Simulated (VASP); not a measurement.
# Ho4S in VASP: further runs

Ho4S is run at these levels: PBE; tasks: single point.

All numbers are computed with VASP 6.6.1; they aren't measurements. Logs are shortened: lines on timing, memory, paths and dates and some standing lists are left out, and cuts for length are marked.

### Step 1. The cell of the first run

It takes space group Im-3m (No. 229, cubic). Conventional cell: a = 6.527 Å, b = 6.527 Å, c = 6.527 Å, α = 90.00°, β = 90.00°, γ = 90.00°. Ho (site symmetry -3m) has 2 S at 2.83 Å and 6 Ho at 3.26 Å within 3.7 Å. S (site symmetry m-3m) has 8 Ho at 2.83 Å within 3.7 Å.

The cell was generated, and may not be a known phase.

### Step 2. Single point, PBE

Contents of INCAR:

```
  PREC = Accurate
  ENCUT = 500
  EDIFF = 1E-6
  ISMEAR = 0
  SIGMA = 0.2
  LREAL = F
  LASPH = T
  NELM = 200
  ALGO = Normal
  ISIF = 2
  LWAVE = F
  LCHARG = F
  GGA = PE
  NBANDS = 29
  GGA_COMPAT = F
  LMAXMIX = 6
```

Contents of KPOINTS:

```
regular mesh
0
Gamma
  4 4 4
```

Contents of POSCAR:

```
Ho4S
1.0
   -3.2635967011      3.2635967011      3.2635967011
    3.2635967011     -3.2635967011      3.2635967011
    3.2635967011      3.2635967011     -3.2635967011
Ho S
4 1
Direct
    0.5000000000      0.5000000000      0.5000000000
    0.5000000000      0.0000000000      0.0000000000
    0.0000000000      0.0000000000      0.5000000000
    0.0000000000      0.5000000000      0.0000000000
    0.0000000000      0.0000000000      0.0000000000
```

Potentials or basis: VASP PAW PBE potentials, release 64 (Ho_3, S), 4f in core.

Command:

```
$ cat potpaw_PBE.64/Ho_3/POTCAR potpaw_PBE.64/S/POTCAR > POTCAR
$ mpirun -np 1 vasp_std > vasp.out
```

OUTCAR:

```text
PREC = Accurate
   ENCUT = 500
   EDIFF = 1E-6
   ISMEAR = 0
   LREAL = F
   LASPH = T
   NELM = 200
   ISIF = 2
   GGA = PE

 ion  position               nearest neighbor table
   1  0.500  0.500  0.500-   5 2.83   5 2.83   4 3.26   2 3.26   2 3.26   4 3.26   3 3.26   3 3.26

   2  0.500  0.000  0.000-   5 2.83   5 2.83   4 3.26   1 3.26   1 3.26   3 3.26   3 3.26   4 3.26

   3  0.000  0.000  0.500-   5 2.83   5 2.83   4 3.26   1 3.26   2 3.26   4 3.26   2 3.26   1 3.26

   4  0.000  0.500  0.000-   5 2.83   5 2.83   3 3.26   1 3.26   2 3.26   3 3.26   1 3.26   2 3.26

   5  0.000  0.000  0.000-   1 2.83   2 2.83   3 2.83   4 2.83   3 2.83   4 2.83   2 2.83   1 2.83

  LATTYP: Found a body centered cubic cell.
 ALAT       =     6.5271934022

  Lattice vectors:

 A1 = (  -3.2635967011,   3.2635967011,   3.2635967011)
 A2 = (   3.2635967011,  -3.2635967011,   3.2635967011)
 A3 = (   3.2635967011,   3.2635967011,  -3.2635967011)

Analysis of symmetry for initial positions (statically):
=====================================================================
 Subroutine PRICEL returns:
 Original cell was already a primitive cell.

 Routine SETGRP: Setting up the symmetry group for a
 body centered cubic supercell.

 Subroutine GETGRP returns: Found 48 space group operations
 (whereof 48 operations were pure point group operations)
 out of a pool of 48 trial point group operations.

The static configuration has the point symmetry O_h .

Analysis of symmetry for dynamics (positions and initial velocities):
=====================================================================
 Subroutine PRICEL returns:
 Original cell was already a primitive cell.

 Routine SETGRP: Setting up the symmetry group for a
 body centered cubic supercell.

 Subroutine GETGRP returns: Found 48 space group operations
 (whereof 48 operations were pure point group operations)
 out of a pool of 48 trial point group operations.

The dynamic configuration has the point symmetry O_h .

 Subroutine INISYM returns: Found 48 space group operations
 (whereof 48 operations are pure point group operations),
 and found     1 'primitive' translations

----------------------------------------------------------------------------------------

                                     Primitive cell

  volume of cell :     139.0431

  direct lattice vectors                    reciprocal lattice vectors
    -3.263596701  3.263596701  3.263596701     0.000000000  0.153205205  0.153205205
     3.263596701 -3.263596701  3.263596701     0.153205205  0.000000000  0.153205205
     3.263596701  3.263596701 -3.263596701     0.153205205  0.153205205  0.000000000

  length of vectors
     5.652715302  5.652715302  5.652715302     0.216664878  0.216664878  0.216664878

  position of ions in fractional coordinates (direct lattice)
     0.500000000  0.500000000  0.500000000
     0.500000000  0.000000000  0.000000000
     0.000000000  0.000000000  0.500000000
     0.000000000  0.500000000  0.000000000
     0.000000000  0.000000000  0.000000000

  ion indices of the primitive-cell ions
   primitive index   ion index
                 1           1
                 2           2
                 3           3
                 4           4
                 5           5

----------------------------------------------------------------------------------------

 KPOINTS: regular mesh

Automatic generation of k-mesh.
 Grid dimensions read from file:
 generate k-points for:    4    4    4

 Generating k-lattice:

  Cartesian coordinates                     Fractional coordinates (reciprocal lattice)
     0.000000000  0.038301301  0.038301301     0.250000000  0.000000000  0.000000000
     0.038301301  0.000000000  0.038301301     0.000000000  0.250000000  0.000000000
     0.038301301  0.038301301  0.000000000     0.000000000  0.000000000  0.250000000

  Length of vectors
     0.054166220  0.054166220  0.054166220

  Shift w.r.t. Gamma in fractional coordinates (k-lattice)
     0.000000000  0.000000000  0.000000000

 Subroutine IBZKPT returns following result:
 ===========================================

 Found      8 irreducible k-points:

 Following reciprocal coordinates:
            Coordinates               Weight
  0.000000  0.000000  0.000000      1.000000
  0.250000  0.000000  0.000000     12.000000
  0.500000  0.000000  0.000000      6.000000
  0.250000  0.250000  0.000000     24.000000
  0.250000  0.250000  0.250000      2.000000
 -0.250000  0.250000  0.250000      6.000000
  0.500000  0.500000  0.250000     12.000000
  0.500000  0.500000  0.500000      1.000000
   k-points           NKPTS =      8   k-points in BZ     NKDIM =      8   number of bands    NBANDS=     29
   number of dos      NEDOS =    301   number of ions     NIONS =      5
   total plane-waves  NPLWV =  74088
   dimension x,y,z NGX =    42 NGY =   42 NGZ =   42
   dimension x,y,z NGXF=    84 NGYF=   84 NGZF=   84
   ions per type =               4   1
   NGX,Y,Z   is equivalent  to a cutoff of  12.35, 12.35, 12.35 a.u.
   NGXF,Y,Z  is equivalent  to a cutoff of  24.70, 24.70, 24.70 a.u.
 SYSTEM =  unknown system
   PREC   = accura    normal or accurate (medium, high low for compatibility)
   ISTART =      0    job   : 0-new  1-cont  2-samecut
   ICHARG =      2    charge: 1-file 2-atom 10-const
   ISPIN  =      1    spin polarized calculation?
   LNONCOLLINEAR =      F non collinear calculations
   LSORBIT =      F    spin-orbit coupling
   LASPH  =      T    aspherical Exc in radial PAW
   ENCUT  =  500.0 eV  36.75 Ry    6.06 a.u.  10.31 10.31 10.31*2*pi/ulx,y,z
   NELM   =    200;   NELMIN=  2; NELMDL= -5     # of ELM steps
   EDIFF  = 0.1E-05   stopping-criterion for ELM
   LREAL  =      F    real-space projection
   EDIFFG = 0.1E-04   stopping-criterion for IOM
   NSW    =      0    number of steps for IOM
   IBRION =     -1    ionic relax: 0-MD 1-quasi-New 2-CG
   NFREE  =      0    steps in history (QN), initial steepest desc. (CG)
   ISIF   =      2    stress and relaxation
   ISYM   =      2    0-nonsym 1-usesym 2-fastsym
   POTIM  = 0.5000    time-step for ionic-motion
   TEBEG  =    0.0;   TEEND  =   0.0 temperature during run
   PSTRESS=    0.0 pullay stress
   NELECT =      42.0000    total number of electrons
   NUPDOWN=      -1.0000    fix difference up-down
   EMIN   =  10.00;   EMAX   =-10.00  energy-range for DOS
   EFERMI =   0.00;   METHOD = LEGACY
   ISMEAR =     0;   SIGMA  =   0.20  broadening in eV -4-tet -1-fermi 0-gaus
   EFERMI_NEDOS =   21; number of points for ismear=-14 and -15
   IALGO  =     38    algorithm
   IMIX   =      4    mixing-type and parameters
     AMIX     =   0.40;   BMIX     =  1.00
     AMIX_MAG =   1.60;   BMIX_MAG =  1.00
  volume/ion in A,a.u.               =      27.81       187.66
  Fermi-wavevector in a.u.,A,eV,Ry     =   1.098436  2.075743 16.416269  1.206562
  Thomas-Fermi vector in A             =   2.234813
   LORBIT       =      0    0 simple, 1 ext, 2 COOP (PROOUT), +10 PAW based schemes
   GGA     = PE    functional components
   LHFCALC =     F    Hartree Fock is set to
   AEXX    =    0.0000 exact exchange contribution
   IVDW    =     0    specifies the selected vdW correction
   LEPSILON=     F    determine dielectric tensor
   LRPA    =     F    only Hartree local field effects (RPA)
 non-spin polarized calculation
 Gauss-broadening in eV      SIGMA  =   0.20
  energy-cutoff  :      500.00
  volume of cell :      139.04
 maximum number of plane-waves:      3564
 NGX is ok and might be reduce to    42
   NGX = 21   NGY = 21   NGZ = 21

 number of electron      42.0000008 magnetization

 Free energy of the ion-electron system (eV)
  ---------------------------------------------------
  ext. energy  EPLUGINS =         0.00000000
  ---------------------------------------------------
  free energy    TOTEN  =       -23.30423498 eV

  energy without entropy =      -23.17833180  energy(sigma->0) =      -23.24128339

 E-fermi :   3.6747     XC(G=0):  -9.9306

 val. band max:        3.6240723064   @ k =   0.2500   0.2500   0.0000
 cond. band min:       3.6869781271   @ k =   0.5000   0.5000   0.5000
 fundamental gap:      0.0629058207
 Fermi energy:         3.6746797366

 k-point     1 :       0.0000    0.0000    0.0000
  band No.  band energies     occupation
      1     -20.9001      2.00000
      2     -20.9001      2.00000
      3     -20.9001      2.00000
      4     -20.7715      2.00000
      5     -20.7715      2.00000
      6     -20.7715      2.00000
[... 21 lines left out ...]
     28       6.5425      0.00000
     29       7.4121      0.00000

 k-point     2 :       0.2500    0.0000    0.0000
  band No.  band energies     occupation
      1     -20.8881      2.00000
      2     -20.8720      2.00000
      3     -20.7879      2.00000
      4     -20.7270      2.00000
      5     -20.7173      2.00000
      6     -20.6679      2.00000
[... 21 lines left out ...]
     28       6.7925      0.00000
     29       6.9358      0.00000

 k-point     3 :       0.5000    0.0000    0.0000
  band No.  band energies     occupation
      1     -20.8831      2.00000
      2     -20.8575      2.00000
      3     -20.6004      2.00000
      4     -20.5626      2.00000
      5     -20.5328      2.00000
      6     -20.5042      2.00000
[... 21 lines left out ...]
     28       5.9688      0.00000
     29       6.0304      0.00000

 k-point     4 :       0.2500    0.2500    0.0000
  band No.  band energies     occupation
      1     -20.8812      2.00000
      2     -20.7362      2.00000
      3     -20.7206      2.00000
      4     -20.7125      2.00000
      5     -20.5460      2.00000
      6     -20.4985      2.00000
[... 21 lines left out ...]
     28       5.8928      0.00000
     29       6.4962      0.00000

 k-point     5 :       0.2500    0.2500    0.2500
  band No.  band energies     occupation
      1     -20.6735      2.00000
      2     -20.5947      2.00000
      3     -20.5947      2.00000
      4     -20.5947      2.00000
      5     -20.4702      2.00000
      6     -20.4702      2.00000
[... 21 lines left out ...]
     28       5.4288      0.00000
     29       6.5319      0.00000

 k-point     6 :      -0.2500    0.2500    0.2500
  band No.  band energies     occupation
      1     -20.9968      2.00000
      2     -20.8194      2.00000
      3     -20.7974      2.00000
      4     -20.7974      2.00000
      5     -20.5759      2.00000
      6     -20.4974      2.00000
[... 21 lines left out ...]
     28       6.1976      0.00000
     29       7.1498      0.00000

 k-point     7 :       0.5000    0.5000    0.2500
  band No.  band energies     occupation
      1     -21.0350      2.00000
      2     -20.8054      2.00000
      3     -20.7729      2.00000
      4     -20.7581      2.00000
      5     -20.6728      2.00000
      6     -20.6607      2.00000
[... 21 lines left out ...]
     28       6.4087      0.00000
     29       7.0237      0.00000

 k-point     8 :       0.5000    0.5000    0.5000
  band No.  band energies     occupation
      1     -21.1362      2.00000
      2     -20.8667      2.00000
      3     -20.8667      2.00000
      4     -20.7403      2.00000
      5     -20.7403      2.00000
      6     -20.7403      2.00000
[... 21 lines left out ...]
     28       6.7453      0.00000
     29       6.7497      0.00000

------------------------ aborting loop because EDIFF is reached ----------------------------------------

  FORCE on cell =-STRESS in cart. coord.  units (eV):
  Direction    XX          YY          ZZ          XY          YZ          ZX
  --------------------------------------------------------------------------------------
  -------------------------------------------------------------------------------------
  Total        0.7563558      0.7563558      0.7563558     -0.0000000     -0.0000000     -0.0000000
  in kB        8.7153987      8.7153987      8.7153987     -0.0000000     -0.0000000     -0.0000000
  external PRESSURE =       8.7153987 kB  Pullay stress =       0.0000000 kB

 VOLUME and BASIS-vectors are now :
 -----------------------------------------------------------------------------
  energy-cutoff  :      500.00
  volume of cell :      139.04
      direct lattice vectors                 reciprocal lattice vectors
    -3.263596701  3.263596701  3.263596701     0.000000000  0.153205205  0.153205205
     3.263596701 -3.263596701  3.263596701     0.153205205  0.000000000  0.153205205
     3.263596701  3.263596701 -3.263596701     0.153205205  0.153205205  0.000000000

 POSITION                                       TOTAL-FORCE (eV/Angst)
 -----------------------------------------------------------------------------------
      1.63180      1.63180      1.63180        -0.000000      0.000000      0.000000
     -1.63180      1.63180      1.63180         0.000000      0.000000     -0.000000
      1.63180      1.63180     -1.63180        -0.000000     -0.000000      0.000000
      1.63180     -1.63180      1.63180         0.000000     -0.000000     -0.000000
      0.00000      0.00000      0.00000         0.000000      0.000000     -0.000000
 -----------------------------------------------------------------------------------
    total drift:                               -0.000000     -0.000000      0.000000

  FREE ENERGIE OF THE ION-ELECTRON SYSTEM (eV)
  ---------------------------------------------------
  free  energy   TOTEN  =       -23.3042349838 eV

  energy  without entropy=      -23.1783317992  energy(sigma->0) =      -23.24128339
```

Run time: 56 s. Hardware: 1 thread of Intel Xeon Platinum 8175M at 2.50GHz (Skylake/Cascade Lake), shared host; peak memory 0.26 GiB.

Results:

```
Free energy            : -23.3042 eV
Pressure               : 0.9 GPa
Band gap on the k mesh : zero (bands 21 and 22 overlap by 0.99 eV)
```

Caveat: spin-orbit coupling is left out, which moves the levels of the heavy elements; the 4f electrons are frozen in the core, so they carry no moment and show no levels; the run has no spin polarisation.

(Continued in part 2 of 2.)

The gap in the log of VASP goes by the Fermi energy; the results here count the filled bands.